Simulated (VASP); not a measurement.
## ZrTi2B3: single point with PBE

The system is ZrTi2B3.

```
Zr Ti B
1.0
     3.63677    0.00000    0.00000
     0.00000    2.32526    4.43180
     0.00000   -2.32526    4.43180
Zr Ti B
1 2 3
Cartesian
  1.8184 0.0000 8.5310
  0.0000 0.0000 6.0927
  0.0000 0.0000 3.1330
  1.8184 -0.9086 1.9437
  1.8184 0.0000 4.9500
  1.8184 0.9086 1.9437
```

```yaml
Program: VASP 6.6.1
Task: single point
Functional: PBE
Potentials_or_basis: VASP PAW PBE potentials, release 64 (Zr_sv, Ti_sv, B)
Cutoff: 420 eV
k_mesh: 8 × 8 × 8
Occupations: gaussian, width 0.1 eV
Spin: no spin polarisation
Dipole_correction: no
k_mesh_for_the_DOS: 12 × 12 × 12
Occupations_for_the_DOS: tetrahedron
Further_INCAR_settings: ALGO = Normal; EDIFF = 1e-06; NBANDS = 32
```

```
Valence electrons inside the program's atomic spheres : Zr 9.79; Ti 10.45, 10.28; B 1.85, 1.84 (each value once)
```

Levels at points of the mesh, in eV from the Fermi level:
```tsv
k point	band 19	band 20	band 21	band 22	band 23	band 24	band 25	band 26	band 27	band 28
(0.00, 0.00, 0.00)	-1.51	-1.39	-1.30	-1.17	0.84	1.32	1.34	1.68	1.98	2.20
(0.50, 0.00, 0.00)	-1.31	-1.30	-0.99	-0.85	-0.34	0.74	1.57	2.44	2.52	2.87
(0.00, 0.50, 0.00)	-1.65	-1.42	-0.97	-0.59	-0.23	0.29	1.87	1.92	2.88	3.01
(0.50, 0.50, 0.00)	-1.98	-1.44	-0.53	-0.40	0.06	0.50	1.23	1.85	2.01	2.57
(0.00, 0.50, 0.50)	-1.86	-1.65	-1.36	-0.88	-0.03	0.92	1.51	1.87	2.46	3.22
(0.50, 0.50, 0.50)	-2.11	-1.55	-0.77	-0.71	-0.41	1.35	1.36	2.03	2.27	2.37
```

Wall time 15 min on 1 thread of Oxide Virtual Turin-like Processor, with other jobs on the host, peak memory 0.51 GiB.

Caveat: an odd number of electrons without spin polarisation forces a metal; a magnetic or distorted state may lie lower.
